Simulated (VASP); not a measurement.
Input of a VASP 6.6.1 run:

The input INCAR:

```
SYSTEM = AlN
PREC = Accurate ; ENCUT = 520
EDIFF = 1E-8 ; ISMEAR = -1
SIGMA = 0.02 ; LREAL = .FALSE.
LASPH = .TRUE. ; NELM = 120
ALGO = Normal ; ISIF = 2
LWAVE = .FALSE. ; LCHARG = .FALSE.
GGA = PS ; LEFG = .TRUE.
NBANDS = 16 ; GGA_COMPAT = .FALSE.
```

KPOINTS

```
regular mesh
0
G
  11 11 6
  0 0 0
```

File POSCAR:

```
AlN
1.0
    3.1110021516      0.0155550108      0.0155550108
   -1.5420300413      2.6864293891      0.0056935291
    0.0248900000      0.0248900000      4.9780000000
Al N
2 2
Direct
    0.3333333333      0.6666666667      0.0000000000
    0.6666666667      0.3333333333      0.5000000000
    0.3333333333      0.6666666667      0.3850000000
    0.6666666667      0.3333333333      0.8850000000
```

Potentials or basis: VASP PAW PBE potentials, release 64 (Al, N).

Launch:

```console
$ cat potpaw_PBE.64/Al/POTCAR potpaw_PBE.64/N/POTCAR > POTCAR
$ mpirun -np 1 vasp_std > vasp.out
```

What does it give for the pressure?

0.6 GPa.

What does it give for the largest force?

0.249 eV/Å.

Predict the band gap on the k mesh.

4.08 eV.

Forces in eV/Å, atoms in the order of the input:
```
Al  -0.146 -0.051  0.182
Al   0.041 -0.054  0.179
N   -0.056  0.054 -0.178
N    0.162  0.051 -0.182
```

Caveat: the cell differs from its parent crystal (equal xy, yz and zx shear strains of +1 %); without QUAD_EFG the Cq values of the log hold for a quadrupole moment of 1 mb, not for the nuclei; the PAW data sets were made with another functional, which shifts forces and pressure a little. A k mesh can miss the band edges.

Cost: the VASP run behind this (4 atoms in its input) took 4 min (wall time) on one MPI rank of virtual AMD Turin. The host was shared, so the time is rough.
